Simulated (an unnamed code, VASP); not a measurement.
Si3P4: VASP beside the unnamed code

```
CELL_PARAMETERS angstrom
-3.49481 3.49481 4.95790
3.49481 -3.49481 4.95790
3.49481 3.49481 -4.95790
ATOMIC_POSITIONS crystal
Si 0.00000 0.00000 0.00000
Si 0.75000 0.25000 0.50000
Si 0.87500 0.62500 0.25000
Si 0.37500 0.62500 0.25000
Si 0.37500 0.62500 0.75000
Si 0.37500 0.12500 0.75000
P 0.61618 0.38483 0.23135
P 0.13483 0.40349 0.26865
P 0.15349 0.38483 0.76865
P 0.13483 0.86618 0.73135
P 0.13382 0.86517 0.26865
P 0.61517 0.38382 0.76865
P 0.59651 0.86517 0.73135
P 0.61517 0.84651 0.23135
```

Alike in both runs: functional PBE; k mesh 4 × 4 × 4; occupations gaussian, width 0.1 eV; no spin polarisation.

The unnamed code relaxed the structure, and its values are those at the end. VASP's run is a single point on that final structure, the one shown.

|  | VASP | unnamed code |
| --- | --- | --- |
| version | VASP 6.6.1 | unnamed code |
| potentials or method | VASP PAW PBE potentials, release 64 (Si, P) | scalar-relativistic, plane waves, PAW |
| plane-wave cutoff (eV) | 500 | 420 |
| valence electrons in the cell | 64 | 64 |

|  | VASP | unnamed code | unnamed code less VASP |
| --- | --- | --- | --- |
| gap on the k mesh at the Fermi level (eV) | none | none | - |
| pressure (GPa) | -0.2 | -0.1 | +0.15 |

A gap of «none» marks a metal or a gap that the smearing closes.

How long it took:

|  | VASP | unnamed code |
| --- | --- | --- |
| wall time | not given | 59 s |
| run on | 1 core | 1 thread |
| processor | virtual AMD Turin | Intel Xeon Platinum 8488C (Sapphire Rapids) |
| launch command | `mpirun -np 1 vasp_std > vasp.out` | `dft run input.yaml --threads 1 --pin off --max-ram 2560MiB --backend cpu --events-out ev --progress --plain --runs-dir out` |

Each run was timed once on a host shared with other jobs, which can slow it. The unnamed code's time covers its whole relaxation, of 7 steps. The unnamed code was a development build. These times show the scale of the cost.
